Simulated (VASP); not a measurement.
# InAs (P1) in VASP: single point with r2SCAN

Aim: the single point of InAs with r2SCAN.

Program: VASP 6.6.1. These are calculated values, not measurements. Logs are shortened: lines on timing, memory, paths and dates and some standing lists are left out, and cuts for length are marked.

## (1) The cell of the first run

The typed cell holds 16 atoms: a = 8.647 Å, b = 8.647 Å, c = 8.647 Å, α = 60.00°, β = 60.00°, γ = 60.00°.

## (2) Single point, r2SCAN

Input file POSCAR:

```
InAs
1.0
    0.0000000000      6.1145100000      6.1145100000
    6.1145100000      0.0000000000      6.1145100000
    6.1145100000      6.1145100000      0.0000000000
In As
8 8
Direct
   -0.0030752260     -0.0012340318      0.0009743217
    0.0009349073     -0.0001431840      0.5014690466
    0.0021329591      0.4991201257     -0.0002613456
   -0.0020367944      0.5021762987      0.5004842579
    0.4996507488     -0.0003870302     -0.0003950439
    0.4989847101      0.0035206419      0.4998982748
    0.4984782918      0.4999686811     -0.0005589164
    0.5037804338      0.4994131173      0.4970441622
    0.1195063055      0.1251123148      0.1250884372
    0.1264726855      0.1223865036      0.6270099321
    0.1261468212      0.6259425530      0.1262837088
    0.1231370134      0.6255851246      0.6264206780
    0.6240812428      0.1248047677      0.1289445925
    0.6245004097      0.1228163827      0.6229086223
    0.6260457502      0.6244423511      0.1211516540
    0.6281703685      0.6256573299      0.6216383651
```

Input file INCAR.step1:

```
PREC = Accurate ; ENCUT = 520
ISMEAR = -1 ; SIGMA = 0.02
LREAL = Auto ; LASPH = T
NELM = 100 ; NBANDS = 86
GGA = PE ; ALGO = Normal
EDIFF = 1E-4 ; LWAVE = T
LCHARG = F
```

Input file INCAR.step2:

```
PREC = Accurate ; ENCUT = 520
EDIFF = 1E-6 ; ISMEAR = -1
SIGMA = 0.02 ; LREAL = Auto
LASPH = T ; NELM = 100
ALGO = Normal ; ISIF = 2
LWAVE = F ; LCHARG = F
METAGGA = R2SCAN ; LMIXTAU = T
NBANDS = 86 ; ISTART = 1
```

Input file KPOINTS:

```
Automatic mesh
0
Gamma
  2 2 2
```

Potentials or basis: VASP PAW PBE potentials, release 64 (In_d, As).

Launch:

```bash
> cat potpaw_PBE.64/In_d/POTCAR potpaw_PBE.64/As/POTCAR > POTCAR
> cp INCAR.step1 INCAR
> mpirun -np 1 vasp_std > vasp.out
> cp INCAR.step2 INCAR
> mpirun -np 1 vasp_std > vasp.out
```

OUTCAR:

```text
PREC = Accurate
   ENCUT = 520
   EDIFF = 1E-6
   ISMEAR = -1
   LREAL = Auto
   LASPH = T
   NELM = 100
   ISIF = 2
   METAGGA = R2SCAN
   ISTART = 1

 ion  position               nearest neighbor table
   1  0.997  0.999  0.001-  11 2.63  13 2.63   9 2.63  10 2.64
   2  0.001  1.000  0.501-  10 2.64  12 2.64   9 2.66  14 2.66
   3  0.002  0.499  1.000-  12 2.64   9 2.64  15 2.66  11 2.66
   4  0.998  0.502  0.500-  16 2.61  11 2.64  12 2.64  10 2.68
   5  0.500  1.000  1.000-  15 2.65  14 2.66  13 2.68   9 2.68
   6  0.499  0.004  0.500-  14 2.60  13 2.62  10 2.63  16 2.67
[... 8 lines left out ...]
  15  0.626  0.624  0.121-   7 2.64   5 2.65   8 2.65   3 2.66
  16  0.628  0.626  0.622-   4 2.61   8 2.65   7 2.67   6 2.67

  LATTYP: Found a face centered cubic cell.
 ALAT       =    12.2290200000

  Lattice vectors:

 A1 = (   0.0000000000,   6.1145100000,   6.1145100000)
 A2 = (   6.1145100000,   0.0000000000,   6.1145100000)
 A3 = (   6.1145100000,   6.1145100000,   0.0000000000)

Analysis of symmetry for initial positions (statically):
=====================================================================
 Subroutine PRICEL returns:
 Original cell was already a primitive cell.

 Routine SETGRP: Setting up the symmetry group for a
 face centered cubic supercell.

 Subroutine GETGRP returns: Found  1 space group operations
 (whereof  1 operations were pure point group operations)
 out of a pool of 48 trial point group operations.

The static configuration has the point symmetry C_1 .

Analysis of symmetry for dynamics (positions and initial velocities):
=====================================================================
 Subroutine PRICEL returns:
 Original cell was already a primitive cell.

 Routine SETGRP: Setting up the symmetry group for a
 face centered cubic supercell.

 Subroutine GETGRP returns: Found  1 space group operations
 (whereof  1 operations were pure point group operations)
 out of a pool of 48 trial point group operations.

The dynamic configuration has the point symmetry C_1 .

 Subroutine INISYM returns: Found  1 space group operations
 (whereof  1 operations are pure point group operations),
 and found     1 'primitive' translations

----------------------------------------------------------------------------------------

                                     Primitive cell

  volume of cell :     457.2092

  direct lattice vectors                    reciprocal lattice vectors
     0.000000000  6.114510000  6.114510000    -0.081772701  0.081772701  0.081772701
     6.114510000  0.000000000  6.114510000     0.081772701 -0.081772701  0.081772701
     6.114510000  6.114510000  0.000000000     0.081772701  0.081772701 -0.081772701

  length of vectors
     8.647222969  8.647222969  8.647222969     0.141634473  0.141634473  0.141634473

  position of ions in fractional coordinates (direct lattice)
     0.996924774  0.998765968  0.000974322
     0.000934907  0.999856816  0.501469047
     0.002132959  0.499120126  0.999738654
     0.997963206  0.502176299  0.500484258
     0.499650749  0.999612970  0.999604956
     0.498984710  0.003520642  0.499898275
[... 8 lines left out ...]
     0.626045750  0.624442351  0.121151654
     0.628170369  0.625657330  0.621638365

  ion indices of the primitive-cell ions
   primitive index   ion index
                 1           1
                 2           2
                 3           3
                 4           4
                 5           5
                 6           6
[... 8 lines left out ...]
                15          15
                16          16

----------------------------------------------------------------------------------------

 KPOINTS: Automatic mesh

Automatic generation of k-mesh.
 Grid dimensions read from file:
 generate k-points for:    2    2    2

 Generating k-lattice:

  Cartesian coordinates                     Fractional coordinates (reciprocal lattice)
    -0.040886351  0.040886351  0.040886351     0.500000000  0.000000000  0.000000000
     0.040886351 -0.040886351  0.040886351     0.000000000  0.500000000  0.000000000
     0.040886351  0.040886351 -0.040886351     0.000000000  0.000000000  0.500000000

  Length of vectors
     0.070817237  0.070817237  0.070817237

  Shift w.r.t. Gamma in fractional coordinates (k-lattice)
     0.000000000  0.000000000  0.000000000

 Subroutine IBZKPT returns following result:
 ===========================================

 Found      8 irreducible k-points:

 Following reciprocal coordinates:
            Coordinates               Weight
  0.000000  0.000000  0.000000      1.000000
  0.500000  0.000000  0.000000      1.000000
  0.000000  0.500000  0.000000      1.000000
  0.000000  0.000000  0.500000      1.000000
  0.500000  0.500000  0.500000      1.000000
  0.500000  0.500000  0.000000      1.000000
  0.000000  0.500000  0.500000      1.000000
  0.500000  0.000000  0.500000      1.000000
   k-points           NKPTS =      8   k-points in BZ     NKDIM =      8   number of bands    NBANDS=     86
   number of dos      NEDOS =    301   number of ions     NIONS =     16
   total plane-waves  NPLWV = 262144
   dimension x,y,z NGX =    64 NGY =   64 NGZ =   64
   dimension x,y,z NGXF=   128 NGYF=  128 NGZF=  128
   ions per type =               8   8
   NGX,Y,Z   is equivalent  to a cutoff of  12.30, 12.30, 12.30 a.u.
   NGXF,Y,Z  is equivalent  to a cutoff of  24.61, 24.61, 24.61 a.u.
 SYSTEM =  unknown system
   PREC   = accura    normal or accurate (medium, high low for compatibility)
   ISTART =      1    job   : 0-new  1-cont  2-samecut
   ICHARG =      0    charge: 1-file 2-atom 10-const
   ISPIN  =      1    spin polarized calculation?
   LNONCOLLINEAR =      F non collinear calculations
   LSORBIT =      F    spin-orbit coupling
   LASPH  =      T    aspherical Exc in radial PAW
   ENCUT  =  520.0 eV  38.22 Ry    6.18 a.u.  16.08 16.08 16.08*2*pi/ulx,y,z
   NELM   =    100;   NELMIN=  2; NELMDL=  0     # of ELM steps
   EDIFF  = 0.1E-05   stopping-criterion for ELM
   LREAL  =      T    real-space projection
   EDIFFG = 0.1E-04   stopping-criterion for IOM
   NSW    =      0    number of steps for IOM
   IBRION =     -1    ionic relax: 0-MD 1-quasi-New 2-CG
   NFREE  =      0    steps in history (QN), initial steepest desc. (CG)
   ISIF   =      2    stress and relaxation
   ISYM   =      2    0-nonsym 1-usesym 2-fastsym
   POTIM  = 0.5000    time-step for ionic-motion
   TEBEG  =    0.0;   TEEND  =   0.0 temperature during run
   PSTRESS=    0.0 pullay stress
   NELECT =     144.0000    total number of electrons
   NUPDOWN=      -1.0000    fix difference up-down
   EMIN   =  10.00;   EMAX   =-10.00  energy-range for DOS
   EFERMI =   0.00;   METHOD = LEGACY
   ISMEAR =    -1;   SIGMA  =   0.02  broadening in eV -4-tet -1-fermi 0-gaus
   EFERMI_NEDOS =   21; number of points for ismear=-14 and -15
   IALGO  =     38    algorithm
   IMIX   =      4    mixing-type and parameters
     AMIX     =   0.40;   BMIX     =  1.00
     AMIX_MAG =   1.60;   BMIX_MAG =  1.00
  volume/ion in A,a.u.               =      28.58       192.84
  Fermi-wavevector in a.u.,A,eV,Ry     =   1.113843  2.104858 16.880019  1.240646
  Thomas-Fermi vector in A             =   2.250432
   LORBIT       =      0    0 simple, 1 ext, 2 COOP (PROOUT), +10 PAW based schemes
   METAGGA = R2SCAN    functional components
   LHFCALC =     F    Hartree Fock is set to
   AEXX    =    0.0000 exact exchange contribution
   IVDW    =     0    specifies the selected vdW correction
   LEPSILON=     F    determine dielectric tensor
   LRPA    =     F    only Hartree local field effects (RPA)
 non-spin polarized calculation
  energy-cutoff  :      520.00
  volume of cell :      457.21
 maximum number of plane-waves:     12339
   NGX = 33   NGY = 33   NGZ = 33

 number of electron     143.9999996 magnetization

 Free energy of the ion-electron system (eV)
  ---------------------------------------------------
  ext. energy  EPLUGINS =         0.00000000
  ---------------------------------------------------
  free energy    TOTEN  =      -303.44392228 eV

  energy without entropy =     -303.43520064  energy(sigma->0) =     -303.43956146

 E-fermi :   4.0218     XC(G=0):  -9.4892

 val. band max:        3.9918590591   @ k =   0.0000   0.0000   0.0000
 cond. band min:       4.0323523249   @ k =   0.0000   0.0000   0.0000
 fundamental gap:      0.0404932658
 Fermi energy:         4.0217849119

 k-point     1 :       0.0000    0.0000    0.0000
  band No.  band energies     occupation
      1     -11.0394      2.00000
      2     -11.0349      2.00000
      3     -11.0306      2.00000
      4     -10.9846      2.00000
      5     -10.9704      2.00000
      6     -10.9695      2.00000
[... 76 lines left out ...]
     83       6.3455      0.00000
     84       8.1953      0.00000

 k-point     2 :       0.5000    0.0000    0.0000
  band No.  band energies     occupation
      1     -11.0135      2.00000
      2     -11.0092      2.00000
      3     -11.0052      2.00000
      4     -10.9970      2.00000
      5     -10.9864      2.00000
      6     -10.9816      2.00000
[... 76 lines left out ...]
     83       8.4502      0.00000
     84       8.4799      0.00000

 k-point     3 :       0.0000    0.5000    0.0000
  band No.  band energies     occupation
      1     -11.0146      2.00000
      2     -11.0110      2.00000
      3     -11.0054      2.00000
      4     -10.9950      2.00000
      5     -10.9869      2.00000
      6     -10.9810      2.00000
[... 76 lines left out ...]
     83       8.4461      0.00000
     84       8.4830      0.00000

 k-point     4 :       0.0000    0.0000    0.5000
  band No.  band energies     occupation
      1     -11.0144      2.00000
      2     -11.0085      2.00000
      3     -11.0038      2.00000
      4     -10.9997      2.00000
      5     -10.9848      2.00000
      6     -10.9824      2.00000
[... 76 lines left out ...]
     83       8.4580      0.00000
     84       8.4928      0.00000

 k-point     5 :       0.5000    0.5000    0.5000
  band No.  band energies     occupation
      1     -11.0172      2.00000
      2     -11.0121      2.00000
      3     -11.0077      2.00000
      4     -10.9913      2.00000
      5     -10.9800      2.00000
      6     -10.9787      2.00000
[... 76 lines left out ...]
     83       8.4230      0.00000
     84       8.5232      0.00000

 k-point     6 :       0.5000    0.5000    0.0000
  band No.  band energies     occupation
      1     -11.0193      2.00000
      2     -11.0103      2.00000
      3     -10.9852      2.00000
      4     -10.9851      2.00000
      5     -10.9676      2.00000
      6     -10.9658      2.00000
[... 76 lines left out ...]
     83       8.5234      0.00000
     84       8.5484      0.00000

 k-point     7 :       0.0000    0.5000    0.5000
  band No.  band energies     occupation
      1     -11.0164      2.00000
      2     -11.0133      2.00000
      3     -10.9892      2.00000
      4     -10.9790      2.00000
      5     -10.9687      2.00000
      6     -10.9655      2.00000
[... 76 lines left out ...]
     83       8.5161      0.00000
     84       8.5348      0.00000

 k-point     8 :       0.5000    0.0000    0.5000
  band No.  band energies     occupation
      1     -11.0157      2.00000
      2     -11.0145      2.00000
      3     -10.9891      2.00000
      4     -10.9802      2.00000
      5     -10.9689      2.00000
      6     -10.9663      2.00000
[... 76 lines left out ...]
     83       8.5253      0.00000
     84       8.5324      0.00000
 [bands above 84 left out]

------------------------ aborting loop because EDIFF is reached ----------------------------------------

  FORCE on cell =-STRESS in cart. coord.  units (eV):
  Direction    XX          YY          ZZ          XY          YZ          ZX
  --------------------------------------------------------------------------------------
  -------------------------------------------------------------------------------------
  Total        0.4064020      0.4441074      0.4394623      0.2747195      0.2716640     -0.0036514
  in kB        1.4241361      1.5562653      1.5399876      0.9626871      0.9519796     -0.0127954
  external PRESSURE =       1.5067963 kB  Pullay stress =       0.0000000 kB

 VOLUME and BASIS-vectors are now :
 -----------------------------------------------------------------------------
  energy-cutoff  :      520.00
  volume of cell :      457.21
      direct lattice vectors                 reciprocal lattice vectors
     0.000000000  6.114510000  6.114510000    -0.081772701  0.081772701  0.081772701
     6.114510000  0.000000000  6.114510000     0.081772701 -0.081772701  0.081772701
     6.114510000  6.114510000  0.000000000     0.081772701  0.081772701 -0.081772701

 POSITION                                       TOTAL-FORCE (eV/Angst)
 -----------------------------------------------------------------------------------
      6.11292      6.10166     12.20267         0.012872     -0.000522      0.043491
      9.17987      3.07195      6.11935        -0.065665     -0.124525     -0.017026
      9.16479      6.12595      3.06492         0.093229     -0.001918     -0.022749
      6.13078      9.16227      9.17262        -0.157223      0.240526      0.006571
     12.22424      9.16721      9.16726         0.137180     -0.067283     -0.044234
      3.07816      6.10768      3.07257        -0.174482      0.040838     -0.244301
[... 8 lines left out ...]
      4.55894      4.56875      7.64612         0.096614      0.088420      0.038543
      7.62660      7.64197      7.66654         0.185484     -0.123237     -0.202943
 -----------------------------------------------------------------------------------
    total drift:                               -0.011222      0.005334      0.011659

  FREE ENERGIE OF THE ION-ELECTRON SYSTEM (eV)
  ---------------------------------------------------
  free  energy   TOTEN  =      -303.4439222758 eV

  energy  without entropy=     -303.4352006397  energy(sigma->0) =     -303.43956146
```

It took 77 min on 1 thread of Intel Xeon 8259CL, shared host; peak memory 0.75 GiB.

What came out:

```
Free energy            : -303.4439 eV
Pressure               : 0.2 GPa
Largest force          : 0.442 eV/Å
Band gap on the k mesh : 0.04 eV
```

Forces in eV/Å, atoms in the order of the input:
```
In   0.013 -0.001  0.043
In  -0.066 -0.125 -0.017
In   0.093 -0.002 -0.023
In  -0.157  0.241  0.007
In   0.137 -0.067 -0.044
In  -0.174  0.041 -0.244
In  -0.127  0.017  0.134
In   0.045 -0.113 -0.098
As  -0.030  0.277  0.178
As   0.151 -0.197  0.061
As  -0.106 -0.096 -0.179
As  -0.167  0.130  0.165
As  -0.185 -0.309 -0.052
As   0.291  0.238  0.232
As   0.097  0.088  0.039
As   0.185 -0.123 -0.203
```

Caveat: the k points lie up to 0.44 Å⁻¹ apart; the atoms stand as in a frame of molecular dynamics; the PAW data sets were made with another functional, which shifts forces and pressure a little; spin-orbit coupling is left out, which moves the levels of the heavy elements.
